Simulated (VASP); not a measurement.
# LiMg12 in VASP: a series of runs

The runs below take LiMg12 through single point, with PBE.

Program: VASP 6.6.1. These are calculated values, not measurements. Logs are shortened: lines on timing, memory, paths and dates and some standing lists are left out, and cuts for length are marked.

### 1 The cell of the first run

The cell holds a slab with vacuum, 13 atoms: a = 6.420 Å, b = 6.420 Å, c = 18.213 Å, α = 90.00°, β = 90.00°, γ = 60.00°.

### 2 Single point, PBE

INCAR reads:

```
SYSTEM = LiMg12
ALGO = Normal
EDIFF = 1E-6
ENCUT = 520
GGA = PE
ISIF = 2
ISMEAR = 0
LASPH = .TRUE.
LCHARG = .TRUE.
LELF = .TRUE.
LREAL = .FALSE.
LVHAR = .TRUE.
LWAVE = .FALSE.
NBANDS = 26
NELM = 100
PREC = Accurate
SIGMA = 0.15
```

KPOINTS reads:

```
k-points
0
G
  3 3 1
  0 0 0
```

POSCAR reads:

```
LiMg12
1.0
    6.4200000000      0.0000000000      0.0000000000
    3.2100000000      5.5598830000      0.0000000000
    0.0000000000      0.0000000000     18.2130400000
Mg Li
12 1
Direct
    0.0000000000      0.0000000000      0.0549057000
    0.5000000000      0.0000000000      0.0549057000
    0.0000000000      0.5000000000      0.0549057000
    0.5000000000      0.5000000000      0.0549057000
   -0.1660074826      0.3339275005      0.1953618586
    0.3322018096      0.3339198974      0.1955148742
   -0.1660111349      0.8321286577      0.1954268943
    0.3337313040      0.8332901887      0.1950455470
    0.0048342828     -0.0023523819      0.3331566933
    0.4983046680     -0.0019033582      0.3336950279
   -0.0000249117      0.4999904824      0.3437609590
    0.4981152492      0.5041073129      0.3334673835
    0.6706844813      0.1662698564      0.4577868884
```

Potentials or basis: VASP PAW PBE potentials, release 64 (Mg, Li_sv).

The run is started by

```sh
$ cat potpaw_PBE.64/Mg/POTCAR potpaw_PBE.64/Li_sv/POTCAR > POTCAR
$ mpirun -np 1 vasp_std > vasp.out
```

OUTCAR:

```text
SYSTEM = LiMg12
   EDIFF = 1E-6
   ENCUT = 520
   GGA = PE
   ISIF = 2
   ISMEAR = 0
   LASPH = .TRUE.
   LREAL = .FALSE.
   NELM = 100
   PREC = Accurate

 ion  position               nearest neighbor table
   1  0.000  0.000  0.055-   8 3.16   5 3.16   7 3.16   3 3.21   3 3.21   4 3.21   4 3.21   2 3.21
                             2 3.21
   2  0.500  0.000  0.055-   8 3.15   7 3.16   6 3.16   4 3.21   3 3.21   4 3.21   3 3.21   1 3.21
                             1 3.21
   3  0.000  0.500  0.055-   5 3.15   7 3.16   6 3.16   1 3.21   1 3.21   2 3.21   2 3.21   4 3.21
                             4 3.21
   4  0.500  0.500  0.055-   8 3.15   5 3.16   6 3.16   2 3.21   1 3.21   2 3.21   1 3.21   3 3.21
                             3 3.21
   5  0.834  0.334  0.195-   9 3.13  12 3.13   3 3.15   1 3.16   4 3.16   7 3.20   6 3.20   8 3.21
                             8 3.21   6 3.22   7 3.22  11 3.27
   6  0.332  0.334  0.196-  12 3.13  10 3.13   3 3.16   4 3.16   2 3.16   5 3.20   7 3.20   8 3.21
                             8 3.21   7 3.22   5 3.22  11 3.27
   7  0.834  0.832  0.195-   9 3.13  10 3.13   3 3.16   1 3.16   2 3.16   5 3.20   6 3.20   8 3.21
                             8 3.21   6 3.22   5 3.22  11 3.27
   8  0.334  0.833  0.195-   9 3.11  12 3.12  10 3.12   2 3.15   4 3.15   1 3.16   7 3.21   5 3.21
                             6 3.21   6 3.21   5 3.21   7 3.21
   9  0.005  0.998  0.333-  13 2.93   8 3.11   7 3.13   5 3.13  12 3.17  10 3.17  11 3.22  11 3.22
                            10 3.25  12 3.25
  10  0.498  0.998  0.334-  13 2.95   8 3.12   6 3.13   7 3.13   9 3.17  12 3.17  11 3.21  11 3.22
                            12 3.25   9 3.25
  11  1.000  0.500  0.344-  12 3.21  10 3.21   9 3.22  10 3.22   9 3.22  12 3.22   6 3.27   7 3.27
                             5 3.27
  12  0.498  0.504  0.333-  13 2.94   8 3.12   6 3.13   5 3.13   9 3.17  10 3.17  11 3.21  11 3.22
                            10 3.25   9 3.25
  13  0.671  0.166  0.458-   9 2.93  12 2.94  10 2.95

  LATTYP: Found a hexagonal cell.
 ALAT       =     6.4199999201
 C/A-ratio  =     2.8369221537

  Lattice vectors:

 A1 = (  -3.2100000000,  -5.5598830000,   0.0000000000)
 A2 = (   6.4200000000,   0.0000000000,   0.0000000000)
 A3 = (   0.0000000000,   0.0000000000,  18.2130400000)

Analysis of symmetry for initial positions (statically):
=====================================================================
 Subroutine PRICEL returns:
 Original cell was already a primitive cell.

 Routine SETGRP: Setting up the symmetry group for a
 hexagonal supercell.

 Subroutine GETGRP returns: Found  1 space group operations
 (whereof  1 operations were pure point group operations)
 out of a pool of 24 trial point group operations.

The static configuration has the point symmetry C_1 .

Analysis of symmetry for dynamics (positions and initial velocities):
=====================================================================
 Subroutine PRICEL returns:
 Original cell was already a primitive cell.

 Routine SETGRP: Setting up the symmetry group for a
 hexagonal supercell.

 Subroutine GETGRP returns: Found  1 space group operations
 (whereof  1 operations were pure point group operations)
 out of a pool of 24 trial point group operations.

The dynamic configuration has the point symmetry C_1 .

 Subroutine INISYM returns: Found  1 space group operations
 (whereof  1 operations are pure point group operations),
 and found     1 'primitive' translations

----------------------------------------------------------------------------------------

                                     Primitive cell

  volume of cell :     650.1044

  direct lattice vectors                    reciprocal lattice vectors
     6.420000000  0.000000000  0.000000000     0.155763240 -0.089929950  0.000000000
     3.210000000  5.559883000  0.000000000     0.000000000  0.179859900  0.000000000
     0.000000000  0.000000000 18.213040000     0.000000000  0.000000000  0.054905716

  length of vectors
     6.420000000  6.419999920 18.213040000     0.179859898  0.179859900  0.054905716

  position of ions in fractional coordinates (direct lattice)
     0.000000000  0.000000000  0.054905700
     0.500000000  0.000000000  0.054905700
     1.000000000  0.500000000  0.054905700
     0.500000000  0.500000000  0.054905700
     0.833992517  0.333927501  0.195361859
     0.332201810  0.333919897  0.195514874
     0.833988865  0.832128658  0.195426894
     0.333731304  0.833290189  0.195045547
     0.004834283  0.997647618  0.333156693
     0.498304668  0.998096642  0.333695028
     0.999975088  0.499990482  0.343760959
     0.498115249  0.504107313  0.333467384
     0.670684481  0.166269856  0.457786888

  ion indices of the primitive-cell ions
   primitive index   ion index
                 1           1
                 2           2
                 3           3
                 4           4
                 5           5
                 6           6
                 7           7
                 8           8
                 9           9
                10          10
                11          11
                12          12
                13          13

----------------------------------------------------------------------------------------

 KPOINTS: k-points

Automatic generation of k-mesh.
 Grid dimensions read from file:
 generate k-points for:    3    3    1

 Generating k-lattice:

  Cartesian coordinates                     Fractional coordinates (reciprocal lattice)
     0.051921080 -0.029976650  0.000000000     0.333333333  0.000000000  0.000000000
     0.000000000  0.059953300  0.000000000     0.000000000  0.333333333  0.000000000
     0.000000000  0.000000000  0.054905716     0.000000000  0.000000000  1.000000000

  Length of vectors
     0.059953299  0.059953300  0.054905716

  Shift w.r.t. Gamma in fractional coordinates (k-lattice)
     0.000000000  0.000000000  0.000000000

 Subroutine IBZKPT returns following result:
 ===========================================

 Found      5 irreducible k-points:

 Following reciprocal coordinates:
            Coordinates               Weight
  0.000000  0.000000  0.000000      1.000000
  0.333333  0.000000  0.000000      2.000000
  0.333333  0.333333  0.000000      2.000000
  0.000000  0.333333  0.000000      2.000000
 -0.333333  0.333333  0.000000      2.000000
   k-points           NKPTS =      5   k-points in BZ     NKDIM =      5   number of bands    NBANDS=     26
   number of dos      NEDOS =    301   number of ions     NIONS =     13
   total plane-waves  NPLWV = 322560
   dimension x,y,z NGX =    48 NGY =   48 NGZ =  140
   dimension x,y,z NGXF=    96 NGYF=   96 NGZF=  280
   ions per type =              12   1
   NGX,Y,Z   is equivalent  to a cutoff of  12.43, 12.43, 12.78 a.u.
   NGXF,Y,Z  is equivalent  to a cutoff of  24.86, 24.86, 25.56 a.u.
 SYSTEM =  LiMg12
   PREC   = accura    normal or accurate (medium, high low for compatibility)
   ISTART =      0    job   : 0-new  1-cont  2-samecut
   ICHARG =      2    charge: 1-file 2-atom 10-const
   ISPIN  =      1    spin polarized calculation?
   LNONCOLLINEAR =      F non collinear calculations
   LSORBIT =      F    spin-orbit coupling
   LASPH  =      T    aspherical Exc in radial PAW
   ENCUT  =  520.0 eV  38.22 Ry    6.18 a.u.  11.94 11.94 33.86*2*pi/ulx,y,z
   NELM   =    100;   NELMIN=  2; NELMDL= -5     # of ELM steps
   EDIFF  = 0.1E-05   stopping-criterion for ELM
   LREAL  =      F    real-space projection
   EDIFFG = 0.1E-04   stopping-criterion for IOM
   NSW    =      0    number of steps for IOM
   IBRION =     -1    ionic relax: 0-MD 1-quasi-New 2-CG
   NFREE  =      0    steps in history (QN), initial steepest desc. (CG)
   ISIF   =      2    stress and relaxation
   ISYM   =      2    0-nonsym 1-usesym 2-fastsym
   POTIM  = 0.5000    time-step for ionic-motion
   TEBEG  =    0.0;   TEEND  =   0.0 temperature during run
   PSTRESS=    0.0 pullay stress
   NELECT =      27.0000    total number of electrons
   NUPDOWN=      -1.0000    fix difference up-down
   EMIN   =  10.00;   EMAX   =-10.00  energy-range for DOS
   EFERMI =   0.00;   METHOD = LEGACY
   ISMEAR =     0;   SIGMA  =   0.15  broadening in eV -4-tet -1-fermi 0-gaus
   EFERMI_NEDOS =   21; number of points for ismear=-14 and -15
   IALGO  =     38    algorithm
   IMIX   =      4    mixing-type and parameters
     AMIX     =   0.40;   BMIX     =  1.00
     AMIX_MAG =   1.60;   BMIX_MAG =  1.00
  volume/ion in A,a.u.               =      50.01       337.47
  Fermi-wavevector in a.u.,A,eV,Ry     =   0.566937  1.071356  4.373156  0.321418
  Thomas-Fermi vector in A             =   1.605541
   LORBIT       =      0    0 simple, 1 ext, 2 COOP (PROOUT), +10 PAW based schemes
   GGA     = PE    functional components
   LHFCALC =     F    Hartree Fock is set to
   AEXX    =    0.0000 exact exchange contribution
   IVDW    =     0    specifies the selected vdW correction
   LEPSILON=     F    determine dielectric tensor
   LRPA    =     F    only Hartree local field effects (RPA)
 non-spin polarized calculation
 Gauss-broadening in eV      SIGMA  =   0.15
  energy-cutoff  :      520.00
  volume of cell :      650.10
 maximum number of plane-waves:     17556
   NGX = 23   NGY = 23   NGZ = 67

 number of electron      26.9999997 magnetization

 Free energy of the ion-electron system (eV)
  ---------------------------------------------------
  ext. energy  EPLUGINS =         0.00000000
  ---------------------------------------------------
  free energy    TOTEN  =       -17.02312586 eV

  energy without entropy =      -16.89798272  energy(sigma->0) =      -16.96055429

 E-fermi :  -0.3453     XC(G=0):  -4.7796

 val. band max:       -0.3800195187   @ k =   0.3333   0.3333   0.0000
 cond. band min:      -0.3311540602   @ k =   0.3333   0.0000   0.0000
 fundamental gap:      0.0488654585
 Fermi energy:        -0.3452855915

 k-point     1 :       0.0000    0.0000    0.0000
  band No.  band energies     occupation
      1     -48.7798      2.00000
      2      -6.8559      2.00000
      3      -5.5978      2.00000
      4      -3.6334      2.00000
      5      -2.1778      2.00000
      6      -2.1758      2.00000
[... 17 lines left out ...]
     24       1.3898      0.00000
     25       1.7669      0.00000

 k-point     2 :       0.3333    0.0000    0.0000
  band No.  band energies     occupation
      1     -48.7798      2.00000
      2      -6.3170      2.00000
      3      -5.0655      2.00000
      4      -4.7172      2.00000
      5      -3.4902      2.00000
      6      -3.1605      2.00000
[... 17 lines left out ...]
     24       2.1036      0.00000
     25       2.4977      0.00000

 k-point     3 :       0.3333    0.3333    0.0000
  band No.  band energies     occupation
      1     -48.7798      2.00000
      2      -6.3170      2.00000
      3      -5.0656      2.00000
      4      -4.7170      2.00000
      5      -3.4898      2.00000
      6      -3.1611      2.00000
[... 17 lines left out ...]
     24       2.1031      0.00000
     25       2.4972      0.00000

 k-point     4 :       0.0000    0.3333    0.0000
  band No.  band energies     occupation
      1     -48.7798      2.00000
      2      -6.3170      2.00000
      3      -5.0656      2.00000
      4      -4.7171      2.00000
      5      -3.4900      2.00000
      6      -3.1608      2.00000
[... 17 lines left out ...]
     24       2.1033      0.00000
     25       2.4974      0.00000

 k-point     5 :      -0.3333    0.3333    0.0000
  band No.  band energies     occupation
      1     -48.7799      2.00000
      2      -5.2670      2.00000
      3      -5.2610      2.00000
      4      -5.2165      2.00000
      5      -4.0602      2.00000
      6      -3.9894      2.00000
[... 17 lines left out ...]
     24       2.7184      0.00000
     25       2.9135      0.00000
 [bands above 25 left out]

------------------------ aborting loop because EDIFF is reached ----------------------------------------

  FORCE on cell =-STRESS in cart. coord.  units (eV):
  Direction    XX          YY          ZZ          XY          YZ          ZX
  --------------------------------------------------------------------------------------
  -------------------------------------------------------------------------------------
  Total       -2.4961746     -2.4979263     -0.2130542     -0.0097330      0.0016561     -0.0132649
  in kB       -6.1518030     -6.1561200     -0.5250704     -0.0239869      0.0040815     -0.0326911
  external PRESSURE =      -4.2776645 kB  Pullay stress =       0.0000000 kB

 VOLUME and BASIS-vectors are now :
 -----------------------------------------------------------------------------
  energy-cutoff  :      520.00
  volume of cell :      650.10
      direct lattice vectors                 reciprocal lattice vectors
     6.420000000  0.000000000  0.000000000     0.155763240 -0.089929950  0.000000000
     3.210000000  5.559883000  0.000000000     0.000000000  0.179859900  0.000000000
     0.000000000  0.000000000 18.213040000     0.000000000  0.000000000  0.054905716

 POSITION                                       TOTAL-FORCE (eV/Angst)
 -----------------------------------------------------------------------------------
      0.00000      0.00000      1.00000        -0.002629      0.000966      0.009850
      3.21000      0.00000      1.00000         0.004079      0.003080      0.010296
      1.60500      2.77994      1.00000         0.001427     -0.000125      0.000314
      4.81500      2.77994      1.00000        -0.001105     -0.004106      0.010100
      6.42614      1.85660      3.55813        -0.000893     -0.000616     -0.001160
      3.20462      1.85656      3.56092         0.001181     -0.000632     -0.001734
      8.02534      4.62654      3.55932         0.000130      0.001164     -0.001433
      4.81742      4.63300      3.55237        -0.000058     -0.000004     -0.001191
      3.23348      5.54680      6.06780        -0.001358      0.000934     -0.005573
      6.40301      5.54930      6.07760         0.001550      0.000612     -0.006292
      8.02481      2.77989      6.26093         0.000317      0.000010     -0.004241
      4.81608      2.80278      6.07345         0.000374     -0.001622     -0.005939
      4.83952      0.92444      8.33769        -0.003014      0.000337     -0.002995
 -----------------------------------------------------------------------------------
    total drift:                               -0.000800      0.000064      0.000057

  FREE ENERGIE OF THE ION-ELECTRON SYSTEM (eV)
  ---------------------------------------------------
  free  energy   TOTEN  =       -17.0231258591 eV

  energy  without entropy=      -16.8979827188  energy(sigma->0) =      -16.96055429
```

It took 6.8 min on 1 thread of Intel Xeon 8259CL, shared host; peak memory 0.66 GiB.

Results:

| Property | Result |
| --- | --- |
| Free energy | -17.0231 eV |
| Largest force | 0.011 eV/Å |
| Band gap on the k mesh | zero (an odd number of electrons rules out a gap without spin polarisation) |

Forces on the atoms (eV/Å):
```
Mg  -0.003  0.001  0.010
Mg   0.004  0.003  0.010
Mg   0.001  0.000  0.000
Mg  -0.001 -0.004  0.010
Mg  -0.001 -0.001 -0.001
Mg   0.001 -0.001 -0.002
Mg   0.000  0.001 -0.001
Mg   0.000  0.000 -0.001
Mg  -0.001  0.001 -0.006
Mg   0.002  0.001 -0.006
Mg   0.000  0.000 -0.004
Mg   0.000 -0.002 -0.006
Li  -0.003  0.000 -0.003
```

Levels at points of the mesh, in eV from the Fermi level:
```tsv
k point	band 10	band 11	band 12	band 13	band 14	band 15	band 16	band 17
(0.00, 0.00, 0.00)	-1.72	-1.26	-0.83	-0.80	-0.80	-0.25	-0.25	-0.23
```

Caveat: the k points lie up to 0.38 Å⁻¹ apart, too coarse for converged energies and pressures of a metal; the cutoff is under 1.25 times the usual one of these potentials, so pressure, stress and relaxed cells hold a basis-set (Pulay) error; there is no dipole correction, which matters where the two faces differ.

(Part 1 of 2 ends here.)

The gap in the log of VASP goes by the Fermi energy; the results here count the filled bands.